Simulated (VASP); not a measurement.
# B2Ru3 (Immm) in VASP: single point with PBE

Aim: the single point of B2Ru3 with PBE.

Everything below comes from runs of VASP 6.6.1. Logs are shortened: lines on timing, memory, paths and dates and some standing lists are left out, and cuts for length are marked.

## 1. The cell of the first run

Symmetry: Immm, No. 71, orthorhombic system. Conventional cell: a = 2.913 Å, b = 4.984 Å, c = 7.506 Å, α = 90.00°, β = 90.00°, γ = 90.00°. B (site symmetry m2m) has 1 B at 1.81 Å and 6 Ru at 2.15 to 2.19 Å within 2.4 Å. Ru (site symmetry mmm) has 4 B at 2.15 Å and 10 Ru at 2.79 to 2.91 Å within 3.0 Å. Within 3.1 Å of Ru (site symmetry mm2) lie 6 B at 2.19 to 2.86 Å and 11 Ru at 2.74 to 3.06 Å.

## 2. Single point, PBE

INCAR reads:

```
ALGO     = Normal         # electronic algorithm
EDIFF    = 1E-6           # SCF threshold, eV
ENCUT    = 500            # plane-wave cutoff, eV
GGA      = PE             # functional
GGA_COMPAT= F            
ISIF     = 2              # what is computed and relaxed
ISMEAR   = 0              # smearing method
LASPH    = T              # aspherical terms in the spheres
LCHARG   = T              # write CHGCAR
LELF     = T              # ELF
LREAL    = F              # projectors in reciprocal space
LVHAR    = T            
LWAVE    = F              # write WAVECAR
NBANDS   = 32             # bands
NELM     = 120            # most SCF steps
PREC     = Accurate       # precision mode
SIGMA    = 0.2            # smearing width, eV
```

KPOINTS reads:

```
k-points
0
Gamma
  6 6 6
```

POSCAR reads:

```
B2Ru3
1.0
   -1.4562663575      2.4918667850      3.7531573666
    1.4562663575     -2.4918667850      3.7531573666
    1.4562663575      2.4918667850     -3.7531573666
B Ru
2 3
Direct
    0.3185641066      0.5000000000      0.8185641066
    0.6814358934      0.5000000000      0.1814358934
    0.0000000000      0.0000000000      0.0000000000
    0.6825623077      0.1825623077      0.5000000000
    0.3174376923      0.8174376923      0.5000000000
```

Potentials or basis: VASP PAW PBE potentials, release 64 (B, Ru_pv).

Started as:

```sh
$ cat potpaw_PBE.64/B/POTCAR potpaw_PBE.64/Ru_pv/POTCAR > POTCAR
$ mpirun -np 1 vasp_std > vasp.out
```

OUTCAR:

```text
EDIFF = 1E-6
   ENCUT = 500
   GGA = PE
   ISIF = 2
   ISMEAR = 0
   LASPH = T
   LREAL = F
   NELM = 120
   PREC = Accurate

 ion  position               nearest neighbor table
   1  0.319  0.500  0.819-   2 1.81   3 2.15   3 2.15   4 2.19   5 2.19   5 2.19   4 2.19
   2  0.681  0.500  0.181-   1 1.81   3 2.15   3 2.15   4 2.19   5 2.19   4 2.19   5 2.19
   3  0.000  0.000  0.000-   1 2.15   2 2.15   1 2.15   2 2.15   5 2.79   4 2.79   5 2.79   4 2.79
                             5 2.84   4 2.84   4 2.84   5 2.84
   4  0.683  0.183  0.500-   2 2.19   1 2.19   2 2.19   1 2.19   5 2.74   3 2.79   3 2.79   3 2.84
                             3 2.84   5 3.06   5 3.06   5 3.06   5 3.06
   5  0.317  0.817  0.500-   2 2.19   1 2.19   2 2.19   1 2.19   4 2.74   3 2.79   3 2.79   3 2.84
                             3 2.84   4 3.06   4 3.06   4 3.06   4 3.06

  LATTYP: Found a body centered orthorhombic cell.
 ALAT       =     2.9125327150
 B/A-ratio  =     1.7111339366
 C/A-ratio  =     2.5772464957

  Lattice vectors:

 A1 = (  -1.4562663575,   2.4918667850,   3.7531573666)
 A2 = (   1.4562663575,  -2.4918667850,   3.7531573666)
 A3 = (   1.4562663575,   2.4918667850,  -3.7531573666)

Analysis of symmetry for initial positions (statically):
=====================================================================
 Subroutine PRICEL returns:
 Original cell was already a primitive cell.

 Routine SETGRP: Setting up the symmetry group for a
 body centered orthorhombic supercell.

 Subroutine GETGRP returns: Found  8 space group operations
 (whereof  8 operations were pure point group operations)
 out of a pool of  8 trial point group operations.

The static configuration has the point symmetry D_2h.

Analysis of symmetry for dynamics (positions and initial velocities):
=====================================================================
 Subroutine PRICEL returns:
 Original cell was already a primitive cell.

 Routine SETGRP: Setting up the symmetry group for a
 body centered orthorhombic supercell.

 Subroutine GETGRP returns: Found  8 space group operations
 (whereof  8 operations were pure point group operations)
 out of a pool of  8 trial point group operations.

The dynamic configuration has the point symmetry D_2h.

 Subroutine INISYM returns: Found  8 space group operations
 (whereof  8 operations are pure point group operations),
 and found     1 'primitive' translations

----------------------------------------------------------------------------------------

                                     Primitive cell

  volume of cell :      54.4782

  direct lattice vectors                    reciprocal lattice vectors
    -1.456266358  2.491866785  3.753157367     0.000000000  0.200652781  0.133221166
     1.456266358 -2.491866785  3.753157367     0.343343783  0.000000000  0.133221166
     1.456266358  2.491866785 -3.753157367     0.343343783  0.200652781  0.000000000

  length of vectors
     4.734585726  4.734585726  4.734585726     0.240851443  0.368283630  0.397676366

  position of ions in fractional coordinates (direct lattice)
     0.318564107  0.500000000  0.818564107
     0.681435893  0.500000000  0.181435893
     0.000000000  0.000000000  0.000000000
     0.682562308  0.182562308  0.500000000
     0.317437692  0.817437692  0.500000000

  ion indices of the primitive-cell ions
   primitive index   ion index
                 1           1
                 2           2
                 3           3
                 4           4
                 5           5

----------------------------------------------------------------------------------------

 KPOINTS: k-points

Automatic generation of k-mesh.
 Grid dimensions read from file:
 generate k-points for:    6    6    6

 Generating k-lattice:

  Cartesian coordinates                     Fractional coordinates (reciprocal lattice)
     0.000000000  0.033442130  0.022203528     0.166666667  0.000000000  0.000000000
     0.057223964  0.000000000  0.022203528    -0.000000000  0.166666667  0.000000000
     0.057223964  0.033442130  0.000000000    -0.000000000  0.000000000  0.166666667

  Length of vectors
     0.040141907  0.061380605  0.066279394

  Shift w.r.t. Gamma in fractional coordinates (k-lattice)
     0.000000000  0.000000000  0.000000000

 Subroutine IBZKPT returns following result:
 ===========================================

 Found     46 irreducible k-points:

 Following reciprocal coordinates:
            Coordinates               Weight
  0.000000  0.000000  0.000000      1.000000
  0.166667  0.000000 -0.000000      4.000000
  0.333333  0.000000 -0.000000      4.000000
  0.500000  0.000000 -0.000000      2.000000
  0.000000  0.166667 -0.000000      4.000000
  0.166667  0.166667 -0.000000      8.000000
[... 16 lines left out ...]
 -0.166667  0.166667  0.166667      2.000000
  0.166667  0.333333  0.166667      4.000000
 [... further k-points ...]
   k-points           NKPTS =     46   k-points in BZ     NKDIM =     46   number of bands    NBANDS=     32
   number of dos      NEDOS =    301   number of ions     NIONS =      5
   total plane-waves  NPLWV =  46656
   dimension x,y,z NGX =    36 NGY =   36 NGZ =   36
   dimension x,y,z NGXF=    72 NGYF=   72 NGZF=   72
   ions per type =               2   3
   NGX,Y,Z   is equivalent  to a cutoff of  12.64, 12.64, 12.64 a.u.
   NGXF,Y,Z  is equivalent  to a cutoff of  25.28, 25.28, 25.28 a.u.
 SYSTEM =  unknown system
   PREC   = accura    normal or accurate (medium, high low for compatibility)
   ISTART =      0    job   : 0-new  1-cont  2-samecut
   ICHARG =      2    charge: 1-file 2-atom 10-const
   ISPIN  =      1    spin polarized calculation?
   LNONCOLLINEAR =      F non collinear calculations
   LSORBIT =      F    spin-orbit coupling
   LASPH  =      T    aspherical Exc in radial PAW
   ENCUT  =  500.0 eV  36.75 Ry    6.06 a.u.   8.63  8.63  8.63*2*pi/ulx,y,z
   NELM   =    120;   NELMIN=  2; NELMDL= -5     # of ELM steps
   EDIFF  = 0.1E-05   stopping-criterion for ELM
   LREAL  =      F    real-space projection
   EDIFFG = 0.1E-04   stopping-criterion for IOM
   NSW    =      0    number of steps for IOM
   IBRION =     -1    ionic relax: 0-MD 1-quasi-New 2-CG
   NFREE  =      0    steps in history (QN), initial steepest desc. (CG)
   ISIF   =      2    stress and relaxation
   ISYM   =      2    0-nonsym 1-usesym 2-fastsym
   POTIM  = 0.5000    time-step for ionic-motion
   TEBEG  =    0.0;   TEEND  =   0.0 temperature during run
   PSTRESS=    0.0 pullay stress
   NELECT =      48.0000    total number of electrons
   NUPDOWN=      -1.0000    fix difference up-down
   EMIN   =  10.00;   EMAX   =-10.00  energy-range for DOS
   EFERMI =   0.00;   METHOD = LEGACY
   ISMEAR =     0;   SIGMA  =   0.20  broadening in eV -4-tet -1-fermi 0-gaus
   EFERMI_NEDOS =   21; number of points for ismear=-14 and -15
   IALGO  =     38    algorithm
   IMIX   =      4    mixing-type and parameters
     AMIX     =   0.40;   BMIX     =  1.00
     AMIX_MAG =   1.60;   BMIX_MAG =  1.00
  volume/ion in A,a.u.               =      10.90        73.53
  Fermi-wavevector in a.u.,A,eV,Ry     =   1.569451  2.965832 33.513552  2.463177
  Thomas-Fermi vector in A             =   2.671331
   LORBIT       =      0    0 simple, 1 ext, 2 COOP (PROOUT), +10 PAW based schemes
   GGA     = PE    functional components
   LHFCALC =     F    Hartree Fock is set to
   AEXX    =    0.0000 exact exchange contribution
   IVDW    =     0    specifies the selected vdW correction
   LEPSILON=     F    determine dielectric tensor
   LRPA    =     F    only Hartree local field effects (RPA)
 non-spin polarized calculation
 Gauss-broadening in eV      SIGMA  =   0.20
  energy-cutoff  :      500.00
  volume of cell :       54.48
 maximum number of plane-waves:      1402
 NGX is ok and might be reduce to    36

 number of electron      48.0000005 magnetization

 Free energy of the ion-electron system (eV)
  ---------------------------------------------------
  ext. energy  EPLUGINS =         0.00000000
  ---------------------------------------------------
  free energy    TOTEN  =       -41.67497846 eV

  energy without entropy =      -41.60110138  energy(sigma->0) =      -41.63803992

 E-fermi :  11.4730     XC(G=0): -13.5820

 val. band max:       11.4497374161   @ k =   0.3333   0.1667   0.0000
 cond. band min:      11.4778566757   @ k =   0.5000   0.0000  -0.0000
 fundamental gap:      0.0281192596
 Fermi energy:        11.4729844714

 k-point     1 :       0.0000    0.0000    0.0000
  band No.  band energies     occupation
      1     -31.7480      2.00000
      2     -31.7436      2.00000
      3     -31.6453      2.00000
      4     -31.5322      2.00000
      5     -31.4071      2.00000
      6     -31.3044      2.00000
[... 24 lines left out ...]
     31      17.3283      0.00000
     32      18.4859      0.00000

 k-point     2 :       0.1667    0.0000   -0.0000
  band No.  band energies     occupation
      1     -31.8148      2.00000
      2     -31.7044      2.00000
      3     -31.6009      2.00000
      4     -31.5341      2.00000
      5     -31.3852      2.00000
      6     -31.3069      2.00000
[... 24 lines left out ...]
     31      17.5449      0.00000
     32      19.0623      0.00000

 k-point     3 :       0.3333    0.0000   -0.0000
  band No.  band energies     occupation
      1     -31.8659      2.00000
      2     -31.6769      2.00000
      3     -31.5378      2.00000
      4     -31.5258      2.00000
      5     -31.3553      2.00000
      6     -31.3107      2.00000
[... 24 lines left out ...]
     31      18.0407      0.00000
     32      18.9594      0.00000

 k-point     4 :       0.5000    0.0000   -0.0000
  band No.  band energies     occupation
      1     -31.8840      2.00000
      2     -31.6547      2.00000
      3     -31.5396      2.00000
      4     -31.4921      2.00000
      5     -31.3633      2.00000
      6     -31.3313      2.00000
[... 24 lines left out ...]
     31      18.1938      0.00000
     32      18.4685      0.00000

 k-point     5 :       0.0000    0.1667   -0.0000
  band No.  band energies     occupation
      1     -31.7692      2.00000
      2     -31.7469      2.00000
      3     -31.6246      2.00000
      4     -31.5485      2.00000
      5     -31.3910      2.00000
      6     -31.3825      2.00000
[... 584 lines left out ...]
     31      17.7080      0.00000
     32      19.1393      0.00000

 k-point    22 :       0.3333    0.1667    0.1667
  band No.  band energies     occupation
      1     -31.8263      2.00000
      2     -31.7771      2.00000
      3     -31.6222      2.00000
      4     -31.5612      2.00000
      5     -31.4968      2.00000
      6     -31.4185      2.00000
[... 24 lines left out ...]
     31      17.9783      0.00000
     32      18.5398      0.00000

 k-point    23 :      -0.1667    0.1667    0.1667
  band No.  band energies     occupation
      1     -31.8370      2.00000
      2     -31.7346      2.00000
      3     -31.6144      2.00000
      4     -31.5697      2.00000
      5     -31.5052      2.00000
      6     -31.5017      2.00000
[... 24 lines left out ...]
     31      18.2637      0.00000
     32      18.4880      0.00000

 k-point    24 :       0.1667    0.3333    0.1667
  band No.  band energies     occupation
      1     -31.8460      2.00000
      2     -31.7987      2.00000
      3     -31.6545      2.00000
      4     -31.5998      2.00000
      5     -31.5546      2.00000
      6     -31.4109      2.00000
[... 24 lines left out ...]
     31      18.3563      0.00000
     32      18.8374      0.00000

 [... further k-points ...]

------------------------ aborting loop because EDIFF is reached ----------------------------------------

  FORCE on cell =-STRESS in cart. coord.  units (eV):
  Direction    XX          YY          ZZ          XY          YZ          ZX
  --------------------------------------------------------------------------------------
  -------------------------------------------------------------------------------------
  Total        0.0362068      0.1418668      0.1000968      0.0000000      0.0000000      0.0000000
  in kB        1.0648259      4.1722363      2.9438017      0.0000000      0.0000000      0.0000000
  external PRESSURE =       2.7269546 kB  Pullay stress =       0.0000000 kB

 VOLUME and BASIS-vectors are now :
 -----------------------------------------------------------------------------
  energy-cutoff  :      500.00
  volume of cell :       54.48
      direct lattice vectors                 reciprocal lattice vectors
    -1.456266358  2.491866785  3.753157367     0.000000000  0.200652781  0.133221166
     1.456266358 -2.491866785  3.753157367     0.343343783  0.000000000  0.133221166
     1.456266358  2.491866785 -3.753157367     0.343343783  0.200652781  0.000000000

 POSITION                                       TOTAL-FORCE (eV/Angst)
 -----------------------------------------------------------------------------------
      1.45627      1.58764      0.00000         0.000000     -0.014536     -0.000000
      0.00000      0.90423      3.75316        -0.000000      0.014536      0.000000
      0.00000      0.00000      0.00000         0.000000      0.000000     -0.000000
      0.00000      2.49187      1.37037        -0.000000      0.000000      0.019535
      1.45627      0.00000      2.38279         0.000000      0.000000     -0.019535
 -----------------------------------------------------------------------------------
    total drift:                               -0.000000     -0.000000      0.000000

  FREE ENERGIE OF THE ION-ELECTRON SYSTEM (eV)
  ---------------------------------------------------
  free  energy   TOTEN  =       -41.6749784573 eV

  energy  without entropy=      -41.6011013832  energy(sigma->0) =      -41.63803992
```

It took 67 s on 1 thread of Intel Xeon (Emerald Rapids), shared host; peak memory 0.23 GiB.

What came out:

```
Free energy            : -41.6750 eV
Pressure               : 0.3 GPa
Largest force          : 0.020 eV/Å
Band gap on the k mesh : zero (bands 24 and 25 overlap by 1.20 eV)
```

Forces in eV/Å, atoms in the order of the input:
```
B    0.000 -0.015  0.000
B    0.000  0.015  0.000
Ru   0.000  0.000  0.000
Ru   0.000  0.000  0.020
Ru   0.000  0.000 -0.020
```

Levels at points of the mesh, in eV from the Fermi level:
```csv
k point,band 20,band 21,band 22,band 23,band 24,band 25,band 26,band 27,band 28,band 29
"(0.00, 0.00, 0.00)",-2.49,-1.99,-1.56,-0.61,0.03,0.29,1.06,1.85,2.07,2.86
"(0.50, 0.00, 0.00)",-2.27,-2.10,-0.64,-0.60,-0.55,-0.18,0.00,0.63,1.28,3.02
"(0.00, 0.50, 0.00)",-2.47,-2.19,-0.71,0.11,0.73,0.86,0.99,1.13,3.34,3.48
"(0.50, 0.50, 0.00)",-2.00,-1.67,-0.04,-0.04,0.13,0.84,1.00,1.05,1.07,4.55
"(0.50, 0.50, 0.50)",-2.57,-2.27,-1.94,-1.65,-0.55,0.06,0.42,0.72,2.73,3.50
```

Caveat: the k points lie up to 0.39 Å⁻¹ apart, too coarse for converged energies and pressures of a metal.

The gap in the log of VASP goes by the Fermi energy; the results here count the filled bands.